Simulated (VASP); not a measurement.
# GaN (m.b) in VASP: single point with PBEsol+D3(BJ)

Aim: the single point of GaN (m.b) with PBEsol+D3(BJ).

Everything below comes from runs of VASP 6.6.1. Logs are shortened: lines on timing, memory, paths and dates and some standing lists are left out, and cuts for length are marked.

**1. The cell of the first run**

The cell holds a slab with vacuum, 2 atoms: a = 3.180 Å, b = 3.180 Å, c = 21.400 Å, α = 90.00°, β = 90.00°, γ = 120.00°.

**2. Single point, PBEsol+D3(BJ)**

INCAR

```
SYSTEM = GaN
PREC = Accurate
ENCUT = 520
EDIFF = 1E-6
ISMEAR = 0
SIGMA = 0.04
LREAL = .FALSE.
LASPH = .TRUE.
NELM = 120
ALGO = Normal
ISIF = 2
LWAVE = .FALSE.
LCHARG = .TRUE.
LDIPOL = .TRUE.
IDIPOL = 3
DIPOL = 0.5 0.5 0.647
GGA = PS
IVDW = 12
LELF = .TRUE.
LVHAR = .TRUE.
LVACPOTAV = .TRUE.
NBANDS = 16
GGA_COMPAT = .FALSE.
NELMDL = -8
```

KPOINTS

```
regular mesh
0
G
  12 12 1
  0 0 0
```

POSCAR

```
GaN
1.0
    3.1800181593      0.0000000000      0.0000000000
   -1.5900090797      2.7539765105      0.0000000000
    0.0000000000      0.0000000000     21.4000000000
Ga N
1 1
Direct
    0.3333333333      0.6666666667      0.6460413664
    0.0000000000      0.0000000000      0.6473504663
```

Potentials or basis: VASP PAW PBE potentials, release 64 (Ga_d, N).

Command:

```bash
$ cat potpaw_PBE.64/Ga_d/POTCAR potpaw_PBE.64/N/POTCAR > POTCAR
$ mpirun -np 1 vasp_std > vasp.out
```

OUTCAR:

```text
SYSTEM = GaN
   PREC = Accurate
   ENCUT = 520
   EDIFF = 1E-6
   ISMEAR = 0
   LREAL = .FALSE.
   LASPH = .TRUE.
   NELM = 120
   ISIF = 2
   GGA = PS
   IVDW = 12
   NELMDL = -8
 IVDW          = 12

 ion  position               nearest neighbor table
   1  0.333  0.667  0.646-   2 1.84   2 1.84   2 1.84
   2  0.000  0.000  0.647-   1 1.84   1 1.84   1 1.84

  LATTYP: Found a hexagonal cell.
 ALAT       =     3.1800181593
 C/A-ratio  =     6.7295213197

  Lattice vectors:

 A1 = (   3.1800181593,   0.0000000000,   0.0000000000)
 A2 = (  -1.5900090797,   2.7539765105,   0.0000000000)
 A3 = (   0.0000000000,   0.0000000000,  21.4000000000)

Analysis of symmetry for initial positions (statically):
=====================================================================
 Subroutine PRICEL returns:
 Original cell was already a primitive cell.

 Routine SETGRP: Setting up the symmetry group for a
 hexagonal supercell.

 Subroutine GETGRP returns: Found  6 space group operations
 (whereof  6 operations were pure point group operations)
 out of a pool of 24 trial point group operations.

The static configuration has the point symmetry C_3v.

Analysis of symmetry for dynamics (positions and initial velocities):
=====================================================================
 Subroutine PRICEL returns:
 Original cell was already a primitive cell.

 Routine SETGRP: Setting up the symmetry group for a
 hexagonal supercell.

 Subroutine GETGRP returns: Found  6 space group operations
 (whereof  6 operations were pure point group operations)
 out of a pool of 24 trial point group operations.

The dynamic configuration has the point symmetry C_3v.

 Subroutine INISYM returns: Found  6 space group operations
 (whereof  6 operations are pure point group operations),
 and found     1 'primitive' translations

----------------------------------------------------------------------------------------

                                     Primitive cell

  volume of cell :     187.4147

  direct lattice vectors                    reciprocal lattice vectors
     3.180018159  0.000000000  0.000000000     0.314463613  0.181555652  0.000000000
    -1.590009080  2.753976510  0.000000000     0.000000000  0.363111303  0.000000000
     0.000000000  0.000000000 21.400000000     0.000000000  0.000000000  0.046728972

  length of vectors
     3.180018159  3.180018159 21.400000000     0.363111303  0.363111303  0.046728972

  position of ions in fractional coordinates (direct lattice)
     0.333333333  0.666666667  0.646041366
     0.000000000  0.000000000  0.647350466

  ion indices of the primitive-cell ions
   primitive index   ion index
                 1           1
                 2           2

----------------------------------------------------------------------------------------

 KPOINTS: regular mesh

Automatic generation of k-mesh.
 Grid dimensions read from file:
 generate k-points for:   12   12    1

 Generating k-lattice:

  Cartesian coordinates                     Fractional coordinates (reciprocal lattice)
     0.026205301  0.015129638  0.000000000     0.083333333  0.000000000  0.000000000
     0.000000000  0.030259275  0.000000000     0.000000000  0.083333333  0.000000000
     0.000000000  0.000000000  0.046728972     0.000000000  0.000000000  1.000000000

  Length of vectors
     0.030259275  0.030259275  0.046728972

  Shift w.r.t. Gamma in fractional coordinates (k-lattice)
     0.000000000  0.000000000  0.000000000

 Subroutine IBZKPT returns following result:
 ===========================================

 Found     19 irreducible k-points:

 Following reciprocal coordinates:
            Coordinates               Weight
  0.000000  0.000000  0.000000      1.000000
  0.083333  0.000000  0.000000      6.000000
  0.166667  0.000000  0.000000      6.000000
  0.250000  0.000000  0.000000      6.000000
  0.333333  0.000000  0.000000      6.000000
  0.416667  0.000000  0.000000      6.000000
[... 11 lines left out ...]
  0.333333  0.250000  0.000000     12.000000
  0.333333  0.333333  0.000000      2.000000
   k-points           NKPTS =     19   k-points in BZ     NKDIM =     19   number of bands    NBANDS=     16
   number of dos      NEDOS =    301   number of ions     NIONS =      2
   total plane-waves  NPLWV =  92160
   dimension x,y,z NGX =    24 NGY =   24 NGZ =  160
   dimension x,y,z NGXF=    48 NGYF=   48 NGZF=  320
   ions per type =               1   1
   NGX,Y,Z   is equivalent  to a cutoff of  12.55, 12.55, 12.43 a.u.
   NGXF,Y,Z  is equivalent  to a cutoff of  25.09, 25.09, 24.86 a.u.
 SYSTEM =  GaN
   PREC   = accura    normal or accurate (medium, high low for compatibility)
   ISTART =      0    job   : 0-new  1-cont  2-samecut
   ICHARG =      2    charge: 1-file 2-atom 10-const
   ISPIN  =      1    spin polarized calculation?
   LNONCOLLINEAR =      F non collinear calculations
   LSORBIT =      F    spin-orbit coupling
   LASPH  =      T    aspherical Exc in radial PAW
   ENCUT  =  520.0 eV  38.22 Ry    6.18 a.u.   5.91  5.91 39.79*2*pi/ulx,y,z
   NELM   =    120;   NELMIN=  2; NELMDL= -8     # of ELM steps
   EDIFF  = 0.1E-05   stopping-criterion for ELM
   LREAL  =      F    real-space projection
   EDIFFG = 0.1E-04   stopping-criterion for IOM
   NSW    =      0    number of steps for IOM
   IBRION =     -1    ionic relax: 0-MD 1-quasi-New 2-CG
   NFREE  =      0    steps in history (QN), initial steepest desc. (CG)
   ISIF   =      2    stress and relaxation
   ISYM   =      2    0-nonsym 1-usesym 2-fastsym
   POTIM  = 0.5000    time-step for ionic-motion
   TEBEG  =    0.0;   TEEND  =   0.0 temperature during run
   PSTRESS=    0.0 pullay stress
   NELECT =      18.0000    total number of electrons
   NUPDOWN=      -1.0000    fix difference up-down
   EMIN   =  10.00;   EMAX   =-10.00  energy-range for DOS
   EFERMI =   0.00;   METHOD = LEGACY
   ISMEAR =     0;   SIGMA  =   0.04  broadening in eV -4-tet -1-fermi 0-gaus
   EFERMI_NEDOS =   21; number of points for ismear=-14 and -15
   IALGO  =     38    algorithm
   IMIX   =      4    mixing-type and parameters
     AMIX     =   0.40;   BMIX     =  1.00
     AMIX_MAG =   1.60;   BMIX_MAG =  1.00
  volume/ion in A,a.u.               =      93.71       632.37
  Fermi-wavevector in a.u.,A,eV,Ry     =   0.749718  1.416761  7.647518  0.562077
  Thomas-Fermi vector in A             =   1.846302
   LORBIT       =      0    0 simple, 1 ext, 2 COOP (PROOUT), +10 PAW based schemes
   GGA     = PS    functional components
   LHFCALC =     F    Hartree Fock is set to
   AEXX    =    0.0000 exact exchange contribution
   IVDW    =    12    specifies the selected vdW correction
   LEPSILON=     F    determine dielectric tensor
   LRPA    =     F    only Hartree local field effects (RPA)
 non-spin polarized calculation
 Gauss-broadening in eV      SIGMA  =   0.04
  energy-cutoff  :      520.00
  volume of cell :      187.41
 maximum number of plane-waves:      5079
 NGX is ok and might be reduce to    24
   NGX = 11   NGY = 11   NGZ = 79

 number of electron      18.0000002 magnetization

 dipolmoment           0.000000      0.000000      0.008114 electrons x Angstroem

 Free energy of the ion-electron system (eV)
  ---------------------------------------------------
  ext. energy  EPLUGINS =         0.00000000
  ---------------------------------------------------
  free energy    TOTEN  =       -12.25383527 eV

  energy without entropy =      -12.25383527  energy(sigma->0) =      -12.25383527

 E-fermi :  -3.9546     XC(G=0):  -2.0812

 val. band max:       -4.1462649386   @ k =   0.3333   0.3333   0.0000
 cond. band min:      -1.7972249329   @ k =   0.0000   0.0000   0.0000
 fundamental gap:      2.3490400057
 Fermi energy:        -3.9546338292

 k-point     1 :       0.0000    0.0000    0.0000
  band No.  band energies     occupation
      1     -19.5136      2.00000
      2     -17.4599      2.00000
      3     -17.4599      2.00000
      4     -17.1661      2.00000
      5     -17.1661      2.00000
      6     -16.5069      2.00000
[... 8 lines left out ...]
     15       2.9933      0.00000
     16       3.3379      0.00000

 k-point     2 :       0.0833    0.0000    0.0000
  band No.  band energies     occupation
      1     -19.4562      2.00000
      2     -17.4625      2.00000
      3     -17.4385      2.00000
      4     -17.1757      2.00000
      5     -17.1675      2.00000
      6     -16.4715      2.00000
[... 8 lines left out ...]
     15       3.1509      0.00000
     16       3.4064      0.00000

 k-point     3 :       0.1667    0.0000    0.0000
  band No.  band energies     occupation
      1     -19.3033      2.00000
      2     -17.4622      2.00000
      3     -17.3791      2.00000
      4     -17.2014      2.00000
      5     -17.1712      2.00000
      6     -16.3595      2.00000
[... 8 lines left out ...]
     15       3.5801      0.00000
     16       3.6149      0.00000

 k-point     4 :       0.2500    0.0000    0.0000
  band No.  band energies     occupation
      1     -19.1091      2.00000
      2     -17.4432      2.00000
      3     -17.2957      2.00000
      4     -17.2357      2.00000
      5     -17.1761      2.00000
      6     -16.1524      2.00000
[... 8 lines left out ...]
     15       3.9642      0.00000
     16       4.1301      0.00000
[... 229 lines left out ...]
 k-point    17 :       0.2500    0.2500    0.0000
  band No.  band energies     occupation
      1     -18.7835      2.00000
      2     -17.4139      2.00000
      3     -17.2806      2.00000
      4     -17.2083      2.00000
      5     -17.1387      2.00000
      6     -15.3032      2.00000
[... 8 lines left out ...]
     15       5.5669      0.00000
     16       5.6872      0.00000

 k-point    18 :       0.3333    0.2500    0.0000
  band No.  band energies     occupation
      1     -18.7341      2.00000
      2     -17.4006      2.00000
      3     -17.2847      2.00000
      4     -17.2175      2.00000
      5     -17.1264      2.00000
      6     -15.0337      2.00000
[... 8 lines left out ...]
     15       6.4786      0.00000
     16       6.5706      0.00000

 k-point    19 :       0.3333    0.3333    0.0000
  band No.  band energies     occupation
      1     -18.7131      2.00000
      2     -17.4023      2.00000
      3     -17.2819      2.00000
      4     -17.2252      2.00000
      5     -17.1263      2.00000
      6     -14.9216      2.00000
[... 8 lines left out ...]
     15       7.2800      0.00000
     16       7.6025      0.00000

------------------------ aborting loop because EDIFF is reached ----------------------------------------

 Edisp (eV)   -0.13102

 E8    (eV) :    -0.0855

  FORCE on cell =-STRESS in cart. coord.  units (eV):
  Direction    XX          YY          ZZ          XY          YZ          ZX
  --------------------------------------------------------------------------------------
  -------------------------------------------------------------------------------------
  Total      -0.16584    -0.16584    -0.01838     0.00000     0.00000    -0.00000
  in kB      -1.41771    -1.41771    -0.15714     0.00000     0.00000    -0.00000
  external pressure =       -1.00 kB  Pullay stress =        0.00 kB

 VOLUME and BASIS-vectors are now :
 -----------------------------------------------------------------------------
  energy-cutoff  :      520.00
  volume of cell :      187.41
      direct lattice vectors                 reciprocal lattice vectors
     3.180018159  0.000000000  0.000000000     0.314463613  0.181555652  0.000000000
    -1.590009080  2.753976510  0.000000000     0.000000000  0.363111303  0.000000000
     0.000000000  0.000000000 21.400000000     0.000000000  0.000000000  0.046728972

 POSITION                                       TOTAL-FORCE (eV/Angst)
 -----------------------------------------------------------------------------------
     -0.00000      1.83598     13.82529        -0.000000      0.000000      0.106476
      0.00000      0.00000     13.85330         0.000000      0.000000     -0.106476
 -----------------------------------------------------------------------------------
    total drift:                               -0.000005      0.000004     -0.000007

  FREE ENERGIE OF THE ION-ELECTRON SYSTEM (eV)
  ---------------------------------------------------
  free  energy   TOTEN  =       -12.3848541211 eV

  energy  without entropy=      -12.3848541211  energy(sigma->0) =      -12.38485412

 vacuum level on the upper side and lower side of the slab         1.327         1.159
```

Wall time 71 s (1 thread of AMD EPYC 9R45 (Zen 5), shared host); peak memory 0.28 GiB.

What came out:

```yaml
Free_energy: -12.3849 eV
Largest_force: 0.106 eV/Å
Band_gap_on_the_k_mesh: 2.35 eV, indirect (least direct gap 2.59 eV)
Dispersion_energy_per_atom: -0.066 eV
```

Forces on the atoms (eV/Å):
```
Ga   0.000  0.000  0.106
N    0.000  0.000 -0.106
```

Levels at points of the mesh, in eV from the valence-band top:
| k point | band 7 | band 8 | band 9 | band 10 | band 11 | band 12 |
| --- | --- | --- | --- | --- | --- | --- |
| (0.00, 0.00, 0.00) | -2.69 | -0.25 | -0.25 | 2.35 | 4.92 | 5.25 |
| (0.50, 0.00, 0.00) | -6.21 | -2.12 | -0.36 | 4.78 | 5.40 | 8.41 |

Caveat: the PAW data sets were made with another functional, which shifts forces and pressure a little.
